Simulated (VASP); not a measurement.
Here is a VASP 6.6.1 calculation.

The input INCAR:

```
SYSTEM = Li
  ALGO = Normal
  EDIFF = 1E-7
  EDIFFG = -0.01
  ENCUT = 750
  GGA = PE
  GGA_COMPAT = .False.
  IBRION = 2
  ISIF = 3
  ISMEAR = 0
  IVDW = 12
  LASPH = .True.
  LCHARG = .False.
  LREAL = .False.
  LWAVE = .False.
  NELM = 120
  NELMIN = 4
  NSW = 80
  PREC = Accurate
  SIGMA = 0.1
```

Contents of KPOINTS:

```
k-points
0
Gamma
  12 12 4
  0 0 0
```

POSCAR

```
Li
1.0
    3.3538193903      0.0000000000      0.0000000000
   -1.6769096951      2.9044927917      0.0000000000
    0.0000000000      0.0000000000     10.9106072764
Li
4
Direct
    0.0000000000      0.0000000000      0.0000000000
    0.3333333333      0.6666666667      0.7500000000
    0.0000000000      0.0000000000      0.5000000000
    0.6666666667      0.3333333333      0.2500000000
```

Potentials or basis: VASP PAW PBE potentials, release 64 (Li_sv).

Run with:

```bash
$ cat potpaw_PBE.64/Li_sv/POTCAR > POTCAR
$ mpirun -np 1 vasp_std > vasp.out
```

**Question.** What does it give for the relaxed cell?

**Answer.** a = 2.971 Å, b = 2.971 Å, c = 9.587 Å, α = 90.00°, β = 90.00°, γ = 120.00°.

**Question.** Estimate the dispersion energy per atom.

**Answer.** -0.187 eV.

**Question.** Estimate the band gap on the k mesh.

**Answer.** Zero (bands 6 and 7 overlap by 4.13 eV).

Final structure:
```
Li
1.0
     2.97098    0.00000    0.00000
    -1.48549    2.57295    0.00000
     0.00000    0.00000    9.58702
Li
4
Direct
  0.00000 0.00000 0.00000
  0.33333 0.66667 0.75000
  0.00000 0.00000 0.50000
  0.66667 0.33333 0.25000
```

The PBE+D3(BJ) cell relaxation behind this (4 atoms in its input) took 12 min of wall time on one MPI rank of Intel Xeon 8259CL. The host was shared, so the time is rough.
